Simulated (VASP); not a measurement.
## InAs: single point with PBE

Crystal: InAs.

```
CELL_PARAMETERS angstrom
0.00000 3.06192 3.06192
3.06192 0.00000 3.06192
3.06192 3.06192 0.00000
ATOMIC_POSITIONS crystal
In 0.00000 0.00000 0.00000
As 0.25000 0.25000 0.25000
```

```json
{"Program": "VASP 6.6.1", "Task": "single point", "Functional": "PBE", "Potentials or basis": "VASP PAW PBE potentials, release 64 (In_d, As)", "Cutoff": "500 eV", "k mesh": "12 × 12 × 12", "Occupations": "gaussian, width 0.1 eV", "Spin": "no spin polarisation"}
```

| Item | Value |
| --- | --- |
| Pressure | 1.6 GPa |
| Band gap on the k mesh | zero (filled and empty bands touch) |

Levels at points of the mesh, in eV from the Fermi level:
| k point | band 6 | band 7 | band 8 | band 9 | band 10 | band 11 | band 12 | band 13 |
| --- | --- | --- | --- | --- | --- | --- | --- | --- |
| (0.00, 0.00, 0.00) | -11.69 | -0.45 | -0.06 | -0.06 | -0.06 | 3.83 | 3.83 | 3.83 |
| (0.50, 0.00, 0.00) | -10.33 | -5.64 | -1.00 | -1.00 | 0.81 | 4.59 | 4.59 | 6.74 |
| (0.50, 0.50, 0.00) | -9.83 | -5.74 | -2.26 | -2.26 | 1.55 | 1.99 | 8.88 | 8.95 |

Run time: 36 s on 1 thread of Intel(R) Xeon(R) Processor (Emerald Rapids) (shared host), peak memory 0.21 GiB.

Caveat: semilocal functionals underestimate gaps, and a narrow one can read as zero; spin-orbit coupling is left out, which moves the levels of the heavy elements.
